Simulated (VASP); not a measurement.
# Ta2Ti (P6/mmm) in VASP: a series of runs

Ta2Ti is run at these levels: PBE; tasks: single point.

Everything below comes from runs of VASP 6.6.1. Logs are shortened: lines on timing, memory, paths and dates and some standing lists are left out, and cuts for length are marked.

### Step 1. The cell of the first run

The structure is hexagonal, space group P6/mmm (No. 191). Conventional cell: a = 4.789 Å, b = 4.789 Å, c = 2.766 Å, α = 90.00°, β = 90.00°, γ = 120.00°. Within 3.6 Å of Ti (site symmetry 6/mmm) lie 2 Ti at 2.77 Å and 12 Ta at 3.09 Å. Within 3.6 Å of Ta (site symmetry -6m2) lie 5 Ta at 2.76 to 2.77 Å and 6 Ti at 3.09 Å.

The cell was generated, and may not be a known phase.

### Step 2. Single point, PBE, collinear spin

File INCAR:

```
PREC     = Accurate       # precision mode
ENCUT    = 500            # plane-wave cutoff, eV
EDIFF    = 1E-6           # SCF threshold, eV
ISMEAR   = 0              # smearing method
SIGMA    = 0.1            # smearing width, eV
LREAL    = F              # projectors in reciprocal space
LASPH    = T              # aspherical terms in the spheres
NELM     = 200            # most SCF steps
ALGO     = Normal         # electronic algorithm
ISIF     = 2              # what is computed and relaxed
LWAVE    = F              # write WAVECAR
LCHARG   = F              # write CHGCAR
ISPIN    = 2              # spin polarisation
MAGMOM   = 1 0 0          # initial moments
LORBIT   = 11             # projections on sites
LMAXMIX  = 4              # l up to which the mixer works
GGA      = PE             # functional
NBANDS   = 28             # bands
GGA_COMPAT= F
```

File KPOINTS:

```
regular mesh
0
Gamma
  6 6 6
```

File POSCAR:

```
Ta2Ti
1.0
    4.7885417918      0.0000000000      0.0000000000
   -2.3942708959      4.1469988388      0.0000000000
    0.0000000000      0.0000000000      2.7658152853
Ti Ta
1 2
Direct
    0.0000000000      0.0000000000      0.0000000000
    0.3333333333      0.6666666667      0.5000000000
    0.6666666667      0.3333333333      0.5000000000
```

Potentials or basis: VASP PAW PBE potentials, release 64 (Ti_sv, Ta_pv).

The run is started by

```sh
cat potpaw_PBE.64/Ti_sv/POTCAR potpaw_PBE.64/Ta_pv/POTCAR > POTCAR
mpirun -np 1 vasp_std > vasp.out
```

OUTCAR:

```text
PREC = Accurate
   ENCUT = 500
   EDIFF = 1E-6
   ISMEAR = 0
   LREAL = F
   LASPH = T
   NELM = 200
   ISIF = 2
   ISPIN = 2
   LORBIT = 11
   GGA = PE

 ion  position               nearest neighbor table
   1  0.000  0.000  0.000-   2 3.09   3 3.09   2 3.09   3 3.09   3 3.09   3 3.09   2 3.09   2 3.09
                             3 3.09   3 3.09   2 3.09   2 3.09
   2  0.333  0.667  0.500-   3 2.76   3 2.76   3 2.76   1 3.09   1 3.09   1 3.09   1 3.09   1 3.09
                             1 3.09
   3  0.667  0.333  0.500-   2 2.76   2 2.76   2 2.76   1 3.09   1 3.09   1 3.09   1 3.09   1 3.09
                             1 3.09

  LATTYP: Found a hexagonal cell.
 ALAT       =     4.7885417918
 C/A-ratio  =     0.5775902990

  Lattice vectors:

 A1 = (   4.7885417918,   0.0000000000,   0.0000000000)
 A2 = (  -2.3942708959,   4.1469988388,   0.0000000000)
 A3 = (   0.0000000000,   0.0000000000,   2.7658152853)

Analysis of symmetry for initial positions (statically):
=====================================================================
 Subroutine PRICEL returns:
 Original cell was already a primitive cell.

 Routine SETGRP: Setting up the symmetry group for a
 hexagonal supercell.

 Subroutine GETGRP returns: Found 24 space group operations
 (whereof 24 operations were pure point group operations)
 out of a pool of 24 trial point group operations.

The static configuration has the point symmetry D_6h.

Analysis of symmetry for dynamics (positions and initial velocities):
=====================================================================
 Subroutine PRICEL returns:
 Original cell was already a primitive cell.

 Routine SETGRP: Setting up the symmetry group for a
 hexagonal supercell.

 Subroutine GETGRP returns: Found 24 space group operations
 (whereof 24 operations were pure point group operations)
 out of a pool of 24 trial point group operations.

The dynamic configuration has the point symmetry D_6h.

Analysis of structural, dynamic, and magnetic symmetry:
=====================================================================
 Subroutine PRICEL returns:
 Original cell was already a primitive cell.

 Routine SETGRP: Setting up the symmetry group for a
 hexagonal supercell.

 Subroutine GETGRP returns: Found 24 space group operations
 (whereof 24 operations were pure point group operations)
 out of a pool of 24 trial point group operations.

The overall configuration has the point symmetry D_6h.

 Subroutine INISYM returns: Found 24 space group operations
 (whereof 24 operations are pure point group operations),
 and found     1 'primitive' translations

----------------------------------------------------------------------------------------

                                     Primitive cell

  volume of cell :      54.9238

  direct lattice vectors                    reciprocal lattice vectors
     4.788541792  0.000000000  0.000000000     0.208831841  0.120569120  0.000000000
    -2.394270896  4.146998839  0.000000000     0.000000000  0.241138240  0.000000000
     0.000000000  0.000000000  2.765815285     0.000000000  0.000000000  0.361557044

  length of vectors
     4.788541792  4.788541792  2.765815285     0.241138240  0.241138240  0.361557044

  position of ions in fractional coordinates (direct lattice)
     0.000000000  0.000000000  0.000000000
     0.333333333  0.666666667  0.500000000
     0.666666667  0.333333333  0.500000000

  ion indices of the primitive-cell ions
   primitive index   ion index
                 1           1
                 2           2
                 3           3

----------------------------------------------------------------------------------------

 KPOINTS: regular mesh

Automatic generation of k-mesh.
 Grid dimensions read from file:
 generate k-points for:    6    6    6

 Generating k-lattice:

  Cartesian coordinates                     Fractional coordinates (reciprocal lattice)
     0.034805307  0.020094853  0.000000000     0.166666667  0.000000000  0.000000000
     0.000000000  0.040189707  0.000000000     0.000000000  0.166666667  0.000000000
     0.000000000  0.000000000  0.060259507     0.000000000  0.000000000  0.166666667

  Length of vectors
     0.040189707  0.040189707  0.060259507

  Shift w.r.t. Gamma in fractional coordinates (k-lattice)
     0.000000000  0.000000000  0.000000000

 Subroutine IBZKPT returns following result:
 ===========================================

 Found     28 irreducible k-points:

 Following reciprocal coordinates:
            Coordinates               Weight
  0.000000  0.000000  0.000000      1.000000
  0.166667  0.000000  0.000000      6.000000
  0.333333  0.000000  0.000000      6.000000
  0.500000  0.000000  0.000000      3.000000
  0.166667  0.166667  0.000000      6.000000
  0.333333  0.166667  0.000000     12.000000
[... 16 lines left out ...]
  0.166667  0.000000  0.500000      6.000000
  0.333333  0.000000  0.500000      6.000000
 [... further k-points ...]
   k-points           NKPTS =     28   k-points in BZ     NKDIM =     28   number of bands    NBANDS=     28
   number of dos      NEDOS =    301   number of ions     NIONS =      3
   total plane-waves  NPLWV =  25920
   dimension x,y,z NGX =    36 NGY =   36 NGZ =   20
   dimension x,y,z NGXF=    72 NGYF=   72 NGZF=   40
   ions per type =               1   2
   NGX,Y,Z   is equivalent  to a cutoff of  12.50, 12.50, 12.02 a.u.
   NGXF,Y,Z  is equivalent  to a cutoff of  25.00, 25.00, 24.04 a.u.
 SYSTEM =  unknown system
   PREC   = accura    normal or accurate (medium, high low for compatibility)
   ISTART =      0    job   : 0-new  1-cont  2-samecut
   ICHARG =      2    charge: 1-file 2-atom 10-const
   ISPIN  =      2    spin polarized calculation?
   LNONCOLLINEAR =      F non collinear calculations
   LSORBIT =      F    spin-orbit coupling
   LASPH  =      T    aspherical Exc in radial PAW
   ENCUT  =  500.0 eV  36.75 Ry    6.06 a.u.   8.73  8.73  5.04*2*pi/ulx,y,z
   NELM   =    200;   NELMIN=  2; NELMDL= -5     # of ELM steps
   EDIFF  = 0.1E-05   stopping-criterion for ELM
   LREAL  =      F    real-space projection
[... 7 lines left out ...]
   TEBEG  =    0.0;   TEEND  =   0.0 temperature during run
   PSTRESS=    0.0 pullay stress
   NELECT =      34.0000    total number of electrons
[... 7 lines left out ...]
     AMIX     =   0.40;   BMIX     =  1.00
     AMIX_MAG =   1.60;   BMIX_MAG =  1.00
  volume/ion in A,a.u.               =      18.31       123.55
  Fermi-wavevector in a.u.,A,eV,Ry     =   1.395236  2.636614 26.486238  1.946684
  Thomas-Fermi vector in A             =   2.518707
   LORBIT       =     11    0 simple, 1 ext, 2 COOP (PROOUT), +10 PAW based schemes
   GGA     = PE    functional components
   LHFCALC =     F    Hartree Fock is set to
   AEXX    =    0.0000 exact exchange contribution
   IVDW    =     0    specifies the selected vdW correction
   LEPSILON=     F    determine dielectric tensor
   LRPA    =     F    only Hartree local field effects (RPA)
 spin polarized calculation
 Gauss-broadening in eV      SIGMA  =   0.10
  energy-cutoff  :      500.00
  volume of cell :       54.92
 maximum number of plane-waves:      1414
 NGX is ok and might be reduce to    36
   NGX = 17   NGY = 17   NGZ = 11

 number of electron      34.0000005 magnetization      -0.0085375

 number of electron      34.0000005 magnetization       0.0007271

 Free energy of the ion-electron system (eV)
  ---------------------------------------------------
  ext. energy  EPLUGINS =         0.00000000
  ---------------------------------------------------
  free energy    TOTEN  =       -30.87447449 eV

  energy without entropy =      -30.85317714  energy(sigma->0) =      -30.86382582

 E-fermi :   6.4069     XC(G=0): -12.1084

 val. band max:        6.3907220130   @ k =   0.3333   0.0000   0.5000
 cond. band min:       6.4301042367   @ k =   0.3333   0.0000   0.0000
 fundamental gap:      0.0393822237
 Fermi energy:         6.4068779046

 spin component 1

 k-point     1 :       0.0000    0.0000    0.0000
  band No.  band energies     occupation
      1     -50.4885      1.00000
      2     -28.0364      1.00000
      3     -28.0364      1.00000
      4     -27.3773      1.00000
      5     -27.3773      1.00000
      6     -27.1444      1.00000
[... 20 lines left out ...]
     27      13.7278      0.00000
     28      14.4398      0.00000

 k-point     2 :       0.1667    0.0000    0.0000
  band No.  band energies     occupation
      1     -50.4885      1.00000
      2     -28.0631      1.00000
      3     -28.0122      1.00000
      4     -27.3809      1.00000
      5     -27.3432      1.00000
      6     -27.1344      1.00000
[... 20 lines left out ...]
     27      13.3038      0.00000
     28      13.4265      0.00000

 k-point     3 :       0.3333    0.0000    0.0000
  band No.  band energies     occupation
      1     -50.4886      1.00000
      2     -28.1104      1.00000
      3     -27.9343      1.00000
      4     -27.4412      1.00000
      5     -27.2801      1.00000
      6     -27.1091      1.00000
[... 616 lines left out ...]
      3     -28.0190      1.00000
      4     -27.9135      1.00000
      5     -27.8670      1.00000
      6     -27.2652      1.00000
[... 20 lines left out ...]
     27      14.3161      0.00000
     28      15.2603      0.00000

 k-point    24 :       0.3333    0.0000    0.5000
  band No.  band energies     occupation
      1     -50.4183      1.00000
      2     -28.1916      1.00000
      3     -28.0537      1.00000
      4     -27.9420      1.00000
      5     -27.8014      1.00000
      6     -27.3497      1.00000
[... 20 lines left out ...]
     27      14.5920      0.00000
     28      14.8022      0.00000

 [... further k-points ...]

 spin component 2

 k-point     1 :       0.0000    0.0000    0.0000
  band No.  band energies     occupation
      1     -50.4877      1.00000
      2     -28.0364      1.00000
      3     -28.0364      1.00000
      4     -27.3773      1.00000
      5     -27.3773      1.00000
      6     -27.1444      1.00000
[... 20 lines left out ...]
     27      13.7282      0.00000
     28      14.4400      0.00000

 k-point     2 :       0.1667    0.0000    0.0000
  band No.  band energies     occupation
      1     -50.4878      1.00000
      2     -28.0631      1.00000
      3     -28.0123      1.00000
      4     -27.3809      1.00000
      5     -27.3432      1.00000
      6     -27.1344      1.00000
[... 20 lines left out ...]
     27      13.3040      0.00000
     28      13.4267      0.00000

 k-point     3 :       0.3333    0.0000    0.0000
  band No.  band energies     occupation
      1     -50.4878      1.00000
      2     -28.1105      1.00000
      3     -27.9343      1.00000
      4     -27.4412      1.00000
      5     -27.2801      1.00000
      6     -27.1091      1.00000
[... 616 lines left out ...]
      3     -28.0191      1.00000
      4     -27.9135      1.00000
      5     -27.8671      1.00000
      6     -27.2652      1.00000
[... 20 lines left out ...]
     27      14.3165      0.00000
     28      15.2602      0.00000

 k-point    24 :       0.3333    0.0000    0.5000
  band No.  band energies     occupation
      1     -50.4175      1.00000
      2     -28.1917      1.00000
      3     -28.0538      1.00000
      4     -27.9421      1.00000
      5     -27.8015      1.00000
      6     -27.3497      1.00000
[... 20 lines left out ...]
     27      14.5920      0.00000
     28      14.8024      0.00000

 [... further k-points ...]
[... 5 lines left out ...]
  --------------------------------------------------------------------------------------
  -------------------------------------------------------------------------------------
  Total        0.0616170      0.0616170     -0.0013757      0.0000000     -0.0000000      0.0000000
  in kB        1.7974259      1.7974259     -0.0401317      0.0000000     -0.0000000      0.0000000
  external PRESSURE =       1.1849067 kB  Pullay stress =       0.0000000 kB

 VOLUME and BASIS-vectors are now :
 -----------------------------------------------------------------------------
  energy-cutoff  :      500.00
  volume of cell :       54.92
      direct lattice vectors                 reciprocal lattice vectors
     4.788541792  0.000000000  0.000000000     0.208831841  0.120569120  0.000000000
    -2.394270896  4.146998839  0.000000000     0.000000000  0.241138240  0.000000000
     0.000000000  0.000000000  2.765815285     0.000000000  0.000000000  0.361557044

 POSITION                                       TOTAL-FORCE (eV/Angst)
 -----------------------------------------------------------------------------------
      0.00000      0.00000      0.00000         0.000000      0.000000      0.000000
     -0.00000      2.76467      1.38291        -0.000000     -0.000000     -0.000000
      2.39427      1.38233      1.38291         0.000000      0.000000      0.000000
 -----------------------------------------------------------------------------------
    total drift:                                0.000000      0.000000     -0.000000

  FREE ENERGIE OF THE ION-ELECTRON SYSTEM (eV)
  ---------------------------------------------------
  free  energy   TOTEN  =       -30.8744744928 eV

  energy  without entropy=      -30.8531771405  energy(sigma->0) =      -30.86382582

 total charge

# of ion       s       p       d       tot
------------------------------------------
    1        2.221   6.145   1.819  10.185
    2        0.393   6.138   2.409   8.940
    3        0.393   6.138   2.409   8.940
--------------------------------------------------
tot          3.007  18.421   6.638  28.066

 magnetization (x)

# of ion       s       p       d       tot
------------------------------------------
    1        0.000   0.000   0.001   0.001
    2       -0.000  -0.000  -0.000  -0.000
    3       -0.000  -0.000  -0.000  -0.000
--------------------------------------------------
tot          0.000   0.000   0.001   0.001
```

Run time: 78 s. Hardware: 1 thread of Intel Xeon (Emerald Rapids), shared host; peak memory 0.22 GiB.

What came out:

```yaml
Free_energy: -30.8745 eV
Pressure: 0.1 GPa
Band_gap_on_the_k_mesh: zero (filled and empty bands overlap)
Net_moment: 0.00 μB per cell
Valence_electrons_inside_the_program's_atomic_spheres: Ti 10.19; Ta 8.94
```

Stress tensor (GPa, compression positive):
```
0.18 0.00 0.00
0.00 0.18 0.00
0.00 0.00 0.00
```

Caveat: the k points lie up to 0.38 Å⁻¹ apart, too coarse for converged energies and pressures of a metal; spin-orbit coupling is left out, which moves the levels of the heavy elements.

### Step 3. Single point, PBE

File INCAR:

```
SYSTEM = Ta2Ti
PREC = Accurate
ENCUT = 500
EDIFF = 1E-6
ISMEAR = 0
SIGMA = 0.1
LREAL = .False.
LASPH = .True.
NELM = 120
ALGO = Normal
ISIF = 2
LWAVE = .False.
LCHARG = .False.
GGA = PE
NBANDS = 24
GGA_COMPAT = .False.
```

File KPOINTS:

```
Automatic mesh
0
Gamma
  6 6 6
  0 0 0
```

File POSCAR:

```
Ta2Ti
1.0
    4.7885417918     -0.0000000034      0.0000000000
   -2.3942708929      4.1469988405      0.0000000000
    0.0000000000      0.0000000000      2.7658152853
Ti Ta
1 2
Direct
    0.0000000000      0.0000000000      0.0000000000
    0.3333333333      0.6666666667      0.5000000000
    0.6666666667      0.3333333333      0.5000000000
```

Potentials or basis: VASP PAW PBE potentials, release 64 (Ti_sv, Ta_pv).

The run is started by

```sh
cat potpaw_PBE.64/Ti_sv/POTCAR potpaw_PBE.64/Ta_pv/POTCAR > POTCAR
mpirun -np 1 vasp_std > vasp.out
```

It took 26 s on 1 thread of Intel Xeon 8481C, shared host; peak memory 0.18 GiB.

The run converged. Its results:

```
Free energy            : -30.8745 eV
Pressure               : 0.1 GPa
Band gap on the k mesh : zero (bands 17 and 18 overlap by 1.28 eV)
```

Stress tensor (GPa, compression positive):
```
0.19 0.00 0.00
0.00 0.19 0.00
0.00 0.00 0.01
```

Levels at points of the mesh, in eV from the Fermi level:
| k point | band 15 | band 16 | band 17 | band 18 | band 19 | band 20 |
| --- | --- | --- | --- | --- | --- | --- |
| (0.00, 0.00, 0.00) | -1.51 | -0.99 | -0.99 | -0.02 | 1.02 | 1.02 |
| (0.50, 0.00, 0.00) | -1.54 | -1.42 | -0.35 | -0.05 | 0.76 | 1.51 |
| (0.00, 0.00, 0.50) | -2.00 | -1.36 | 0.23 | 0.23 | 1.30 | 1.30 |
| (0.50, 0.00, 0.50) | -1.37 | -1.31 | -0.10 | 0.51 | 0.82 | 0.97 |

Caveat: the k points lie up to 0.38 Å⁻¹ apart, too coarse for converged energies and pressures of a metal; spin-orbit coupling is left out, which moves the levels of the heavy elements.

### Step 4. Single point, PBE

This run uses another cell than the first one, of 13.86 Å³/atom.

File INCAR:

```
ALGO     = Normal         # electronic algorithm
EDIFF    = 1E-6           # SCF threshold, eV
ENCUT    = 500            # plane-wave cutoff, eV
GGA      = PE             # functional
GGA_COMPAT= F            
ISIF     = 2              # what is computed and relaxed
ISMEAR   = 0              # smearing method
LASPH    = T              # aspherical terms in the spheres
LCHARG   = T              # write CHGCAR
LELF     = T              # ELF
LREAL    = F              # projectors in reciprocal space
LVHAR    = T            
LWAVE    = F              # write WAVECAR
NBANDS   = 24             # bands
NELM     = 120            # most SCF steps
PREC     = Accurate       # precision mode
SIGMA    = 0.1            # smearing width, eV
```

File KPOINTS:

```
k-points
0
Gamma
  6 6 6
```

File POSCAR:

```
Ta2Ti
1.0
    4.0582110700      0.0000000000      0.0000000000
   -2.0291055300      3.5145138800      0.0000000000
    0.0000000000      0.0000000000      2.9161508100
Ti Ta
1 2
Direct
    0.0000000000      0.0000000000      0.0000000000
    0.3333333300      0.6666666700      0.5000000000
    0.6666666700      0.3333333300      0.5000000000
```

The run is started by

```sh
cat potpaw_PBE.64/Ti_sv/POTCAR potpaw_PBE.64/Ta_pv/POTCAR > POTCAR
mpirun -np 1 vasp_std > vasp.out
```

Wall time 24 s (1 thread of Intel Xeon 8481C, shared host); peak memory 0.17 GiB.

The run converged. Its results:

```
Free energy            : -27.2637 eV
Pressure               : 77.6 GPa
Band gap on the k mesh : zero (bands 17 and 18 overlap by 2.21 eV)
```

Stress tensor (GPa, compression positive):
```
90.54  0.00  0.00
 0.00 90.54  0.00
 0.00  0.00 51.72
```

Levels at points of the mesh, in eV from the Fermi level:
| k point | band 13 | band 14 | band 15 | band 16 | band 17 | band 18 | band 19 | band 20 | band 21 | band 22 |
| --- | --- | --- | --- | --- | --- | --- | --- | --- | --- | --- |
| (0.00, 0.00, 0.00) | -1.27 | -1.27 | -0.58 | -0.53 | -0.53 | 0.55 | 0.55 | 0.78 | 0.78 | 1.52 |
| (0.50, 0.00, 0.00) | -4.63 | -2.59 | -1.66 | -1.45 | -1.16 | 0.01 | 0.86 | 1.03 | 1.38 | 3.27 |
| (0.00, 0.00, 0.50) | -4.91 | -3.06 | -3.06 | -2.28 | 1.35 | 1.35 | 1.89 | 1.89 | 4.31 | 4.31 |
| (0.50, 0.00, 0.50) | -3.64 | -3.60 | -3.30 | -1.45 | -0.12 | 0.47 | 1.41 | 1.76 | 3.09 | 3.77 |

Caveat: the stress differs along the axes, from 52 to 91 GPa; spin-orbit coupling is left out, which moves the levels of the heavy elements.

### Step 5. The runs side by side

```csv
spin,cell,gap on the mesh (eV),pressure (GPa)
collinear,"a = 4.789, b = 4.789, c = 2.766 Å, angles 90.0, 90.0, 120.0°, 3 atoms",none,0.1
off,"a = 4.789, b = 4.789, c = 2.766 Å, angles 90.0, 90.0, 120.0°, 3 atoms",none,0.1
off,"a = 4.058, b = 4.058, c = 2.916 Å, angles 90.0, 90.0, 120.0°, 3 atoms",none,77.6
```

Alike in all rows: task single point; level PBE; potentials or basis VASP PAW PBE potentials, release 64 (Ti_sv, Ta_pv); k mesh 6 × 6 × 6; cutoff (eV) 500; smearing gaussian 0.1 eV.

Caveats: some runs use coarse meshes; spin-orbit coupling is left out, which moves the levels of the heavy elements; the stress differs along the axes, from 52 to 91 GPa (at least some runs).

Absolute energies hang on the potentials; compare differences alone.

The gap in the log of VASP goes by the Fermi energy; the results here count the filled bands.